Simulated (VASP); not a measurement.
Input of a VASP 6.6.1 run:

File POSCAR:

```
Ga2AsP
1.0
    7.8626560021      0.0000000000      0.0000000000
    0.0000000000      7.8626560021      0.0000000000
    0.0000000000      0.0000000000      5.5531814462
P Ga As
4 8 4
Direct
    0.0003861291      0.0075227760     -0.0003866252
    0.0006683492      0.5018398362     -0.0036768112
    0.5071480933      0.0061858232      0.0125265131
    0.4993077402      0.4992881539      0.0007957601
    0.0028386082      0.2519600246      0.7555240254
    0.2486154805      0.0005640588      0.2433381681
   -0.0038737546      0.7507178234      0.7568045526
    0.2494913932      0.5002934122      0.2393878199
    0.4985410781      0.2467512250      0.7594639291
    0.7544993700     -0.0000033068      0.2437806171
    0.5011415988      0.7436592671      0.7569315069
    0.7474718465      0.4996866198      0.2416859620
    0.2475106376      0.2542139704      0.4997110264
    0.2508223684      0.7478243991      0.5034852592
    0.7508951172      0.2515627034      0.4996206277
    0.7488530591      0.7461941612      0.4962245564
```

File INCAR.step1:

```
ALGO = Normal
EDIFF = 1E-4
ENCUT = 520
GGA = PE
ISMEAR = -1
LASPH = True
LCHARG = False
LREAL = Auto
LWAVE = True
NBANDS = 86
NELM = 60
PREC = Accurate
SIGMA = 0.02
```

INCAR.step2

```
ALGO = Normal
EDIFF = 1E-6
ENCUT = 520
ISIF = 2
ISMEAR = -1
ISTART = 1
LASPH = True
LCHARG = True
LELF = True
LMIXTAU = True
LREAL = Auto
LVHAR = True
LWAVE = False
METAGGA = R2SCAN
NBANDS = 86
NELM = 60
PREC = Accurate
SIGMA = 0.02
```

The input KPOINTS:

```
k-points
0
Gamma
  2 2 2
```

Potentials or basis: VASP PAW PBE potentials, release 64 (P, Ga_d, As).

The run is started by

```sh
$ cat potpaw_PBE.64/P/POTCAR potpaw_PBE.64/Ga_d/POTCAR potpaw_PBE.64/As/POTCAR > POTCAR
$ cp INCAR.step1 INCAR
$ mpirun -np 1 vasp_std > vasp.out
$ cp INCAR.step2 INCAR
$ mpirun -np 1 vasp_std > vasp.out
```

Problem. What does it give for the pressure?

Solution. 0.2 GPa.

Problem. Estimate the band gap on the k mesh.

Solution. 1.45 eV.

Problem. What does it give for the largest force?

Solution. 1.135 eV/Å.

Forces in eV/Å, atoms in the order of the input:
```
P    0.104 -0.586 -0.123
P   -0.195 -0.003  0.249
P   -0.587 -0.728 -0.643
P    0.009 -0.147 -0.053
Ga  -0.340  0.224  0.082
Ga   0.250 -0.008  0.073
Ga   0.232  0.193  0.132
Ga  -0.053  0.170 -0.052
Ga   0.138  0.205 -0.031
Ga   0.062  0.130  0.181
Ga  -0.014  0.660  0.382
Ga   0.277 -0.182 -0.304
As   0.331 -0.355 -0.053
As  -0.201  0.241 -0.153
As  -0.071 -0.148  0.196
As   0.057  0.333  0.118
```

Caveat: the k points lie up to 0.57 Å⁻¹ apart; the PAW data sets were made with another functional, which shifts forces and pressure a little. A k mesh can miss the band edges.

The r2SCAN single point behind this (16 atoms in its input) took 30 min of wall time on one MPI rank of AMD EPYC 7R13. The host was shared, so the time is rough.
